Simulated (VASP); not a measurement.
# Pb (P6_3/mmc) in VASP: single point with PBEsol

Aim: the single point of Pb with PBEsol.

Program: VASP 6.6.1. These are calculated values, not measurements. Logs are shortened: lines on timing, memory, paths and dates and some standing lists are left out, and cuts for length are marked.

## Step 1: The cell of the first run

Symmetry: P6_3/mmc, No. 194, hexagonal system. Conventional cell: a = 3.485 Å, b = 3.485 Å, c = 11.393 Å, α = 90.00°, β = 90.00°, γ = 120.00°. Within 4.6 Å of Pb (site symmetry -3m) lie 12 Pb at 3.49 Å. Within 4.6 Å of Pb (site symmetry -6m2) lie 12 Pb at 3.49 Å.

This isn't the form of Pb at room conditions, which is fcc.

## Step 2: Single point, PBEsol

INCAR reads:

```
SYSTEM = Pb
ALGO = Fast
EDIFF = 1E-6
ENCUT = 520
GGA = PS
ISIF = 2
ISMEAR = 0
LASPH = .True.
LCHARG = .True.
LELF = .True.
LREAL = .False.
LVHAR = .True.
LWAVE = .False.
NBANDS = 36
NELM = 80
PREC = Accurate
SIGMA = 0.1
```

KPOINTS reads:

```
k-points
0
Gamma
  12 12 4
  0 0 0
```

POSCAR reads:

```
Pb
1.0
    3.4854049414      0.0000000000      0.0000000000
   -1.7427024707      3.0184492217      0.0000000000
    0.0000000000      0.0000000000     11.3934189976
Pb
4
Direct
    0.0000000000      0.0000000000      0.0000000000
    0.3333333333      0.6666666667      0.2500000000
    0.0000000000      0.0000000000      0.5000000000
    0.6666666667      0.3333333333      0.7500000000
```

Potentials or basis: VASP PAW PBE potentials, release 64 (Pb_d).

The run is started by

```bash
$ cat potpaw_PBE.64/Pb_d/POTCAR > POTCAR
$ mpirun -np 1 vasp_std > vasp.out
```

OUTCAR:

```text
SYSTEM = Pb
   EDIFF = 1E-6
   ENCUT = 520
   GGA = PS
   ISIF = 2
   ISMEAR = 0
   LASPH = .True.
   LREAL = .False.
   NELM = 80
   PREC = Accurate

 ion  position               nearest neighbor table
   1  0.000  0.000  0.000-   2 3.49   4 3.49   2 3.49   4 3.49   4 3.49   2 3.49
   2  0.333  0.667  0.250-   1 3.49   3 3.49   1 3.49   3 3.49   1 3.49   3 3.49
   3  0.000  0.000  0.500-   2 3.49   4 3.49   2 3.49   4 3.49   4 3.49   2 3.49
   4  0.667  0.333  0.750-   1 3.49   3 3.49   1 3.49   3 3.49   1 3.49   3 3.49

  LATTYP: Found a hexagonal cell.
 ALAT       =     3.4854049414
 C/A-ratio  =     3.2688939131

  Lattice vectors:

 A1 = (   3.4854049414,   0.0000000000,   0.0000000000)
 A2 = (  -1.7427024707,   3.0184492217,   0.0000000000)
 A3 = (   0.0000000000,   0.0000000000,  11.3934189976)

Analysis of symmetry for initial positions (statically):
=====================================================================
 Subroutine PRICEL returns:
 Original cell was already a primitive cell.

 Routine SETGRP: Setting up the symmetry group for a
 hexagonal supercell.

 Subroutine GETGRP returns: Found 24 space group operations
 (whereof 12 operations were pure point group operations)
 out of a pool of 24 trial point group operations.

The static configuration has the point symmetry D_3d.
 The point group associated with its full space group is D_6h.

Analysis of symmetry for dynamics (positions and initial velocities):
=====================================================================
 Subroutine PRICEL returns:
 Original cell was already a primitive cell.

 Routine SETGRP: Setting up the symmetry group for a
 hexagonal supercell.

 Subroutine GETGRP returns: Found 24 space group operations
 (whereof 12 operations were pure point group operations)
 out of a pool of 24 trial point group operations.

The dynamic configuration has the point symmetry D_3d.
 The point group associated with its full space group is D_6h.

 Subroutine INISYM returns: Found 24 space group operations
 (whereof 12 operations are pure point group operations),
 and found     1 'primitive' translations

----------------------------------------------------------------------------------------

                                     Primitive cell

  volume of cell :     119.8647

  direct lattice vectors                    reciprocal lattice vectors
     3.485404941  0.000000000  0.000000000     0.286910708  0.165647975  0.000000000
    -1.742702471  3.018449222  0.000000000     0.000000000  0.331295949  0.000000000
     0.000000000  0.000000000 11.393418998     0.000000000  0.000000000  0.087769966

  length of vectors
     3.485404941  3.485404941 11.393418998     0.331295949  0.331295949  0.087769966

  position of ions in fractional coordinates (direct lattice)
     0.000000000  0.000000000  0.000000000
     0.333333333  0.666666667  0.250000000
     0.000000000  0.000000000  0.500000000
     0.666666667  0.333333333  0.750000000

  ion indices of the primitive-cell ions
   primitive index   ion index
                 1           1
                 2           2
                 3           3
                 4           4

----------------------------------------------------------------------------------------

 KPOINTS: k-points

Automatic generation of k-mesh.
 Grid dimensions read from file:
 generate k-points for:   12   12    4

 Generating k-lattice:

  Cartesian coordinates                     Fractional coordinates (reciprocal lattice)
     0.023909226  0.013803998  0.000000000     0.083333333  0.000000000  0.000000000
     0.000000000  0.027607996  0.000000000     0.000000000  0.083333333  0.000000000
     0.000000000  0.000000000  0.021942492     0.000000000  0.000000000  0.250000000

  Length of vectors
     0.027607996  0.027607996  0.021942492

  Shift w.r.t. Gamma in fractional coordinates (k-lattice)
     0.000000000  0.000000000  0.000000000

 Subroutine IBZKPT returns following result:
 ===========================================

 Found     57 irreducible k-points:

 Following reciprocal coordinates:
            Coordinates               Weight
  0.000000  0.000000  0.000000      1.000000
  0.083333  0.000000  0.000000      6.000000
  0.166667  0.000000  0.000000      6.000000
  0.250000  0.000000  0.000000      6.000000
  0.333333  0.000000  0.000000      6.000000
  0.416667 -0.000000  0.000000      6.000000
[... 16 lines left out ...]
  0.250000  0.000000  0.250000     12.000000
  0.333333  0.000000  0.250000     12.000000
 [... further k-points ...]
   k-points           NKPTS =     57   k-points in BZ     NKDIM =     57   number of bands    NBANDS=     36
   number of dos      NEDOS =    301   number of ions     NIONS =      4
   total plane-waves  NPLWV =  70560
   dimension x,y,z NGX =    28 NGY =   28 NGZ =   90
   dimension x,y,z NGXF=    56 NGYF=   56 NGZF=  180
   ions per type =               4
   NGX,Y,Z   is equivalent  to a cutoff of  13.36, 13.36, 13.13 a.u.
   NGXF,Y,Z  is equivalent  to a cutoff of  26.71, 26.71, 26.26 a.u.
 SYSTEM =  Pb
   PREC   = accura    normal or accurate (medium, high low for compatibility)
   ISTART =      0    job   : 0-new  1-cont  2-samecut
   ICHARG =      2    charge: 1-file 2-atom 10-const
   ISPIN  =      1    spin polarized calculation?
   LNONCOLLINEAR =      F non collinear calculations
   LSORBIT =      F    spin-orbit coupling
   LASPH  =      T    aspherical Exc in radial PAW
   ENCUT  =  520.0 eV  38.22 Ry    6.18 a.u.   6.48  6.48 21.18*2*pi/ulx,y,z
   NELM   =     80;   NELMIN=  2; NELMDL= -5     # of ELM steps
   EDIFF  = 0.1E-05   stopping-criterion for ELM
   LREAL  =      F    real-space projection
   EDIFFG = 0.1E-04   stopping-criterion for IOM
   NSW    =      0    number of steps for IOM
   IBRION =     -1    ionic relax: 0-MD 1-quasi-New 2-CG
   NFREE  =      0    steps in history (QN), initial steepest desc. (CG)
   ISIF   =      2    stress and relaxation
   ISYM   =      2    0-nonsym 1-usesym 2-fastsym
   POTIM  = 0.5000    time-step for ionic-motion
   TEBEG  =    0.0;   TEEND  =   0.0 temperature during run
   PSTRESS=    0.0 pullay stress
   NELECT =      56.0000    total number of electrons
   NUPDOWN=      -1.0000    fix difference up-down
   EMIN   =  10.00;   EMAX   =-10.00  energy-range for DOS
   EFERMI =   0.00;   METHOD = LEGACY
   ISMEAR =     0;   SIGMA  =   0.10  broadening in eV -4-tet -1-fermi 0-gaus
   EFERMI_NEDOS =   21; number of points for ismear=-14 and -15
   IALGO  =     68    algorithm
   IMIX   =      4    mixing-type and parameters
     AMIX     =   0.40;   BMIX     =  1.00
     AMIX_MAG =   1.60;   BMIX_MAG =  1.00
  volume/ion in A,a.u.               =      29.97       202.22
  Fermi-wavevector in a.u.,A,eV,Ry     =   1.270302  2.400523 21.955288  1.613668
  Thomas-Fermi vector in A             =   2.403297
   LORBIT       =      0    0 simple, 1 ext, 2 COOP (PROOUT), +10 PAW based schemes
   GGA     = PS    functional components
   LHFCALC =     F    Hartree Fock is set to
   AEXX    =    0.0000 exact exchange contribution
   IVDW    =     0    specifies the selected vdW correction
   LEPSILON=     F    determine dielectric tensor
   LRPA    =     F    only Hartree local field effects (RPA)
 non-spin polarized calculation
 RMM-DIIS sequential band-by-band and
 Gauss-broadening in eV      SIGMA  =   0.10
  energy-cutoff  :      520.00
  volume of cell :      119.86
 maximum number of plane-waves:      3271
 NGX is ok and might be reduce to    28
   NGX = 13   NGY = 13   NGZ = 43

 number of electron      56.0000014 magnetization

 Free energy of the ion-electron system (eV)
  ---------------------------------------------------
  ext. energy  EPLUGINS =         0.00000000
  ---------------------------------------------------
  free energy    TOTEN  =       -15.97879732 eV

  energy without entropy =      -15.97072742  energy(sigma->0) =      -15.97476237

 E-fermi :   7.2915     XC(G=0): -10.3992

 val. band max:        7.2828471065   @ k =   0.4167   0.1667   0.0000
 cond. band min:       7.3102078144   @ k =   0.2500   0.2500   0.5000
 fundamental gap:      0.0273607079
 Fermi energy:         7.2915135495

 k-point     1 :       0.0000    0.0000    0.0000
  band No.  band energies     occupation
      1      -9.8009      2.00000
      2      -9.7791      2.00000
      3      -9.7756      2.00000
      4      -9.7682      2.00000
      5      -9.7607      2.00000
      6      -9.7607      2.00000
[... 28 lines left out ...]
     35      14.7067      0.00000
     36      14.7766      0.00000

 k-point     2 :       0.0833    0.0000    0.0000
  band No.  band energies     occupation
      1      -9.7945      2.00000
      2      -9.7838      2.00000
      3      -9.7742      2.00000
      4      -9.7640      2.00000
      5      -9.7597      2.00000
      6      -9.7586      2.00000
[... 28 lines left out ...]
     35      14.6414      0.00000
     36      14.8495      0.00000

 k-point     3 :       0.1667    0.0000    0.0000
  band No.  band energies     occupation
      1      -9.8166      2.00000
      2      -9.7926      2.00000
      3      -9.7893      2.00000
      4      -9.7550      2.00000
      5      -9.7474      2.00000
      6      -9.7310      2.00000
[... 28 lines left out ...]
     35      14.0653      0.00000
     36      14.8256      0.00000

 k-point     4 :       0.2500    0.0000    0.0000
  band No.  band energies     occupation
      1      -9.8538      2.00000
      2      -9.8134      2.00000
      3      -9.8117      2.00000
      4      -9.7590      2.00000
      5      -9.7590      2.00000
      6      -9.7304      2.00000
[... 28 lines left out ...]
     35      12.9635      0.00000
     36      14.2168      0.00000

 k-point     5 :       0.3333    0.0000    0.0000
  band No.  band energies     occupation
      1      -9.8893      2.00000
      2      -9.8395      2.00000
      3      -9.8296      2.00000
      4      -9.7933      2.00000
      5      -9.7792      2.00000
      6      -9.7472      2.00000
[... 655 lines left out ...]
 k-point    22 :       0.1667    0.0000    0.2500
  band No.  band energies     occupation
      1      -9.8157      2.00000
      2      -9.8031      2.00000
      3      -9.7783      2.00000
      4      -9.7523      2.00000
      5      -9.7495      2.00000
      6      -9.7283      2.00000
[... 28 lines left out ...]
     35      13.7129      0.00000
     36      14.5101      0.00000

 k-point    23 :       0.2500    0.0000    0.2500
  band No.  band energies     occupation
      1      -9.8516      2.00000
      2      -9.8302      2.00000
      3      -9.7935      2.00000
      4      -9.7594      2.00000
      5      -9.7483      2.00000
      6      -9.7341      2.00000
[... 28 lines left out ...]
     35      12.9851      0.00000
     36      13.8262      0.00000

 k-point    24 :       0.3333    0.0000    0.2500
  band No.  band energies     occupation
      1      -9.8855      2.00000
      2      -9.8562      2.00000
      3      -9.8118      2.00000
      4      -9.7851      2.00000
      5      -9.7749      2.00000
      6      -9.7508      2.00000
[... 28 lines left out ...]
     35      12.0929      0.00000
     36      13.2010      0.00000

 [... further k-points ...]

------------------------ aborting loop because EDIFF is reached ----------------------------------------

  FORCE on cell =-STRESS in cart. coord.  units (eV):
  Direction    XX          YY          ZZ          XY          YZ          ZX
  --------------------------------------------------------------------------------------
  -------------------------------------------------------------------------------------
  Total       -0.0340085     -0.0340085     -0.0671172      0.0000000      0.0000000      0.0000000
  in kB       -0.4545769     -0.4545769     -0.8971255      0.0000000      0.0000000      0.0000000
  external PRESSURE =      -0.6020931 kB  Pullay stress =       0.0000000 kB

 VOLUME and BASIS-vectors are now :
 -----------------------------------------------------------------------------
  energy-cutoff  :      520.00
  volume of cell :      119.86
      direct lattice vectors                 reciprocal lattice vectors
     3.485404941  0.000000000  0.000000000     0.286910708  0.165647975  0.000000000
    -1.742702471  3.018449222  0.000000000     0.000000000  0.331295949  0.000000000
     0.000000000  0.000000000 11.393418998     0.000000000  0.000000000  0.087769966

 POSITION                                       TOTAL-FORCE (eV/Angst)
 -----------------------------------------------------------------------------------
      0.00000      0.00000      0.00000         0.000000      0.000000      0.000000
     -0.00000      2.01230      2.84835         0.000000     -0.000000      0.000000
      0.00000      0.00000      5.69671         0.000000      0.000000      0.000000
      1.74270      1.00615      8.54506        -0.000000      0.000000      0.000000
 -----------------------------------------------------------------------------------
    total drift:                                0.000000     -0.000000      0.000000

  FREE ENERGIE OF THE ION-ELECTRON SYSTEM (eV)
  ---------------------------------------------------
  free  energy   TOTEN  =       -15.9787973187 eV

  energy  without entropy=      -15.9707274167  energy(sigma->0) =      -15.97476237
```

It took 2.2 min on 1 thread of Intel Xeon 6975P-C (Granite Rapids), shared host; peak memory 0.35 GiB.

Results:

```
Free energy            : -15.9788 eV
Pressure               : -0.1 GPa
Band gap on the k mesh : zero (bands 28 and 29 overlap by 7.84 eV)
```

Levels at points of the mesh, in eV from the Fermi level:
```
           k point  band 26  band 27  band 28  band 29  band 30  band 31
(0.00, 0.00, 0.00)     0.69     0.69     5.58     5.58     6.40     6.40
(0.50, 0.00, 0.00)    -3.85    -2.43    -1.92    -0.10     0.75     2.00
(0.00, 0.00, 0.50)    -2.63     4.60     4.60     5.81     5.81     5.81
(0.50, 0.00, 0.50)    -3.61    -2.88    -2.88     1.28     1.28     2.36
```

Caveat: the PAW data sets were made with another functional, which shifts forces and pressure a little; spin-orbit coupling is left out, which moves the levels of the heavy elements.
